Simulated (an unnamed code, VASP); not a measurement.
Two plane-wave programs on Ti5W

The input INCAR:

```
PREC = Accurate
ENCUT = 550
EDIFF = 1E-6
ISMEAR = 0
SIGMA = 0.1
LREAL = False
LASPH = True
NELM = 300
ALGO = All
ISIF = 2
LWAVE = False
LCHARG = False
ISPIN = 2
MAGMOM = 1 1 1 1 1 0
LORBIT = 11
LMAXMIX = 4
GGA = PE
NBANDS = 50
GGA_COMPAT = False
ISEARCH = 1
KPAR = 4
```

The input KPOINTS:

```
regular mesh
0
Gamma
  6 6 2
```

File POSCAR:

```
Ti5W
1.0
    2.8823874977      0.0000000000      0.0000000000
   -1.4411937488      2.4962207965      0.0000000000
    0.0000000000      0.0000000000     14.2076132909
Ti W
5 1
Direct
    0.3333333333      0.6666666667      0.8324493003
    0.3333333333      0.6666666667      0.1675506997
    0.3333333333      0.6666666667      0.5000000000
    0.6666666667      0.3333333333      0.3315566505
    0.6666666667      0.3333333333      0.6684433495
    0.6666666667      0.3333333333      0.0000000000
```

Input for the unnamed code:

```yaml
crystal:
  lattice:
    - [2.8823874977, 0.0, 0.0]
    - [-1.4411937488, 2.4962207965, 0.0]
    - [0.0, 0.0, 14.2076132909]
  atoms:
    - { symbol: Ti, position: [0.3333333333, 0.6666666667, 0.8324493003], spin: 1.0 }
    - { symbol: Ti, position: [0.3333333333, 0.6666666667, 0.1675506997], spin: 1.0 }
    - { symbol: Ti, position: [0.3333333333, 0.6666666667, 0.5], spin: 1.0 }
    - { symbol: Ti, position: [0.6666666667, 0.3333333333, 0.3315566505], spin: 1.0 }
    - { symbol: Ti, position: [0.6666666667, 0.3333333333, 0.6684433495], spin: 1.0 }
    - { symbol: W, position: [0.6666666667, 0.3333333333, 0.0] }
basis:
  ecutwfc: 420
kpoints:
  mp_grid: { grid: [6, 6, 2] }
hamiltonian:
  xc: pbe
scf:
  occupations: { method: gaussian, width: 0.1 }
  lower_state_search: "off"
output:
  forces: true
  stress: true
  eigenvalues: true
  populations: true
magnetization:
  spin_polarized: true
```

Alike in both runs: task single point; functional PBE; k mesh 6 × 6 × 2; occupations gaussian, width 0.1 eV; collinear spin.

```csv
,VASP,unnamed code
version,VASP 6.6.1,unnamed code
potentials or method,"VASP PAW PBE potentials, release 64 (Ti_sv, W_sv)","scalar-relativistic, plane waves, PAW"
plane-wave cutoff (eV),550,420
valence electrons in the cell,74,74
```

The unnamed code gave:

| Property | Result |
| --- | --- |
| gap on the k mesh at the Fermi level (eV) | none |
| pressure (GPa) | 0.0 |
| traceless stress, the component that is largest in VASP (GPa) | 0.21 |
| rms of the force components (eV/Å) | 0.005 |
| net moment per atom (μB) | 0.00 |

Question: Estimate VASP's values.

Answer: gap on the k mesh at the Fermi level (eV): none; pressure (GPa): -0.2; traceless stress, the component that is largest in VASP (GPa): 0.21; rms of the force components (eV/Å): 0.008; net moment per atom (μB): 0.00.

Atom by atom the forces differ by 0.004 eV/Å (rms over components). A gap of «none» marks a metal or a gap that the smearing closes. The unnamed code's warnings: seeded moment not kept.

The k mesh is coarse, so the values compare programs but aren't converged. Neither program's run includes spin-orbit coupling.

Time and hardware:

|  | unnamed code | VASP |
| --- | --- | --- |
| wall time | 52 s | not given |
| run on | 1 thread | 4 cores (one MPI rank each) |
| processor | Intel Xeon at 2.5 GHz (Skylake/Cascade Lake) | AMD EPYC 7R13 (Zen 3) |
| launch command | `dft run input.yaml --threads 1 --pin off --max-ram 2560MiB --backend cpu --events-out ev --progress --plain --runs-dir out` | `mpirun -np 4 vasp_std > vasp.out` |

Each run was timed once on a shared host, so it is rough. A time includes anything else that the run computed. The unnamed code was a development build.
